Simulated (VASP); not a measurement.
# Tm (P6_3/mmc) in VASP: single point with LDA

Aim: the single point of Tm with LDA.

Everything below comes from runs of VASP 6.6.1. Logs are shortened: lines on timing, memory, paths and dates and some standing lists are left out, and cuts for length are marked.

## (1) The cell of the first run

The structure is hexagonal, space group P6_3/mmc (No. 194). Conventional cell: a = 3.466 Å, b = 3.466 Å, c = 5.697 Å, α = 90.00°, β = 90.00°, γ = 120.00°. Within 4.6 Å of Tm (site symmetry -6m2) lie 12 Tm at 3.47 to 3.48 Å.

## (2) Single point, LDA, collinear spin, ferromagnetic start (29.64 Å³/atom)

Contents of INCAR:

```
ALGO = Normal
EDIFF = 1E-7
ENCUT = 520
GGA = CA
ISIF = 2
ISMEAR = -1
ISPIN = 2
LASPH = True
LCHARG = False
LMAXMIX = 6
LORBIT = 11
LREAL = False
LWAVE = False
MAGMOM = 1.17 1.17
NBANDS = 34
NELM = 150
PREC = Accurate
SIGMA = 0.05
```

Contents of KPOINTS:

```
k-points
0
Gamma
  14 14 8
```

Contents of POSCAR:

```
Tm
1.0
    3.4663174348      0.0000000000      0.0000000000
   -1.7331587174      3.0019189561      0.0000000000
    0.0000000000      0.0000000000      5.6967149477
Tm
2
Direct
    0.3333333333      0.6666666667      0.2500000000
    0.6666666667      0.3333333333      0.7500000000
```

Potentials or basis: VASP PAW PBE potentials, release 64 (Tm).

Launch:

```
$ cat potpaw_PBE.64/Tm/POTCAR > POTCAR
$ mpirun -np 1 vasp_std > vasp.out
```

OUTCAR:

```text
EDIFF = 1E-7
   ENCUT = 520
   GGA = CA
   ISIF = 2
   ISMEAR = -1
   ISPIN = 2
   LASPH = True
   LORBIT = 11
   LREAL = False
   NELM = 150
   PREC = Accurate

 ion  position               nearest neighbor table
   1  0.333  0.667  0.250-   2 3.48   2 3.48   2 3.48   2 3.48   2 3.48   2 3.48
   2  0.667  0.333  0.750-   1 3.48   1 3.48   1 3.48   1 3.48   1 3.48   1 3.48

  LATTYP: Found a hexagonal cell.
 ALAT       =     3.4663174348
 C/A-ratio  =     1.6434487190

  Lattice vectors:

 A1 = (   3.4663174348,   0.0000000000,   0.0000000000)
 A2 = (  -1.7331587174,   3.0019189561,   0.0000000000)
 A3 = (   0.0000000000,   0.0000000000,   5.6967149477)

Analysis of symmetry for initial positions (statically):
=====================================================================
 Subroutine PRICEL returns:
 Original cell was already a primitive cell.

 Routine SETGRP: Setting up the symmetry group for a
 hexagonal supercell.

 Subroutine GETGRP returns: Found 24 space group operations
 (whereof 12 operations were pure point group operations)
 out of a pool of 24 trial point group operations.

The static configuration has the point symmetry D_3d.
 The point group associated with its full space group is D_6h.

Analysis of symmetry for dynamics (positions and initial velocities):
=====================================================================
 Subroutine PRICEL returns:
 Original cell was already a primitive cell.

 Routine SETGRP: Setting up the symmetry group for a
 hexagonal supercell.

 Subroutine GETGRP returns: Found 24 space group operations
 (whereof 12 operations were pure point group operations)
 out of a pool of 24 trial point group operations.

The dynamic configuration has the point symmetry D_3d.
 The point group associated with its full space group is D_6h.

Analysis of structural, dynamic, and magnetic symmetry:
=====================================================================
 Subroutine PRICEL returns:
 Original cell was already a primitive cell.

 Routine SETGRP: Setting up the symmetry group for a
 hexagonal supercell.

 Subroutine GETGRP returns: Found 24 space group operations
 (whereof 12 operations were pure point group operations)
 out of a pool of 24 trial point group operations.

The overall configuration has the point symmetry D_3d.
 The point group associated with its full space group is D_6h.

[... 119 lines left out ...]
  volume/ion in A,a.u.               =      29.64       200.01
  Fermi-wavevector in a.u.,A,eV,Ry     =   1.504401  2.842905 30.792996  2.263221
  Thomas-Fermi vector in A             =   2.615385
   LORBIT       =     11    0 simple, 1 ext, 2 COOP (PROOUT), +10 PAW based schemes
   GGA     = CA    functional components
   LHFCALC =     F    Hartree Fock is set to
   AEXX    =    0.0000 exact exchange contribution
   IVDW    =     0    specifies the selected vdW correction
   LEPSILON=     F    determine dielectric tensor
   LRPA    =     F    only Hartree local field effects (RPA)
 spin polarized calculation
  energy-cutoff  :      520.00
  volume of cell :       59.28
 maximum number of plane-waves:      1618
 NGX is ok and might be reduce to    28

 number of electron      45.9999990 magnetization       2.2331708

 Free energy of the ion-electron system (eV)
  ---------------------------------------------------
  ext. energy  EPLUGINS =         0.00000000
  ---------------------------------------------------
  free energy    TOTEN  =        -9.22615758 eV

  energy without entropy =       -8.99844772  energy(sigma->0) =       -9.11230265

 E-fermi :   1.9846     XC(G=0): -10.6815

 val. band max:        1.9838309911   @ k =   0.4286   0.1429   0.1250
 cond. band min:       1.9846476182   @ k =   0.3571   0.2143   0.2500
 fundamental gap:      0.0008166271
 Fermi energy:         1.9845775085

 spin component 1

 k-point     1 :       0.0000    0.0000    0.0000
  band No.  band energies     occupation
      1     -47.9388      1.00000
      2     -47.8909      1.00000
      3     -21.7361      1.00000
      4     -21.1305      1.00000
      5     -21.1305      1.00000
      6     -21.0438      1.00000
[... 877 lines left out ...]
     33       8.7170      0.00000
     34       8.8637      0.00000

 [... further k-points ...]

 spin component 2

 k-point     1 :       0.0000    0.0000    0.0000
  band No.  band energies     occupation
      1     -47.4755      1.00000
      2     -47.4254      1.00000
      3     -21.4362      1.00000
      4     -20.8087      1.00000
      5     -20.8087      1.00000
      6     -20.7165      1.00000
[... 877 lines left out ...]
     33       8.7860      0.00000
     34       8.9459      0.00000

 [... further k-points ...]

------------------------ aborting loop because EDIFF is reached ----------------------------------------

  FORCE on cell =-STRESS in cart. coord.  units (eV):
  Direction    XX          YY          ZZ          XY          YZ          ZX
  --------------------------------------------------------------------------------------
  -------------------------------------------------------------------------------------
  Total       -0.3851505     -0.3851505     -0.3620442      0.0000000      0.0000000      0.0000000
  in kB      -10.4099652    -10.4099652     -9.7854406      0.0000000      0.0000000      0.0000000
  external PRESSURE =     -10.2017903 kB  Pullay stress =       0.0000000 kB

 VOLUME and BASIS-vectors are now :
 -----------------------------------------------------------------------------
  energy-cutoff  :      520.00
  volume of cell :       59.28
      direct lattice vectors                 reciprocal lattice vectors
     3.466317435  0.000000000  0.000000000     0.288490601  0.166560126  0.000000000
    -1.733158717  3.001918956  0.000000000     0.000000000  0.333120252  0.000000000
     0.000000000  0.000000000  5.696714948     0.000000000  0.000000000  0.175539764

 POSITION                                       TOTAL-FORCE (eV/Angst)
 -----------------------------------------------------------------------------------
     -0.00000      2.00128      1.42418        -0.000000      0.000000      0.000000
      1.73316      1.00064      4.27254         0.000000      0.000000      0.000000
 -----------------------------------------------------------------------------------
    total drift:                               -0.000000      0.000000     -0.000000

  FREE ENERGIE OF THE ION-ELECTRON SYSTEM (eV)
  ---------------------------------------------------
  free  energy   TOTEN  =        -9.2261575776 eV

  energy  without entropy=       -8.9984477162  energy(sigma->0) =       -9.11230265

 total charge

# of ion       s       p       d       f       tot
--------------------------------------------------
    1        2.226   5.902   0.399  12.529  21.056
    2        2.226   5.902   0.399  12.529  21.056
--------------------------------------------------
tot          4.451  11.804   0.798  25.058  42.111

 magnetization (x)

# of ion       s       p       d       f       tot
--------------------------------------------------
    1        0.003  -0.022  -0.022   1.210   1.168
    2        0.003  -0.022  -0.022   1.210   1.168
--------------------------------------------------
tot          0.005  -0.044  -0.044   2.420   2.337
```

It took 34 min on 1 thread of Intel Xeon 8481C, shared host; peak memory 0.44 GiB.

What came out:

```yaml
Free_energy: -9.2262 eV
Pressure: -1.0 GPa
Net_moment: 2.23 μB per cell
Site_moments: Tm +1.17 μB
Valence_electrons_inside_the_program's_atomic_spheres: Tm 21.06
```

Caveat: the magnetic or orbital state may not be the lowest; the PAW data sets were made with another functional, which shifts forces and pressure a little; spin-orbit coupling is left out, which moves the levels of the heavy elements; semilocal functionals describe open f shells poorly, which spoils levels, moments and volumes. The state reached can hang on the start; a lower one may exist.
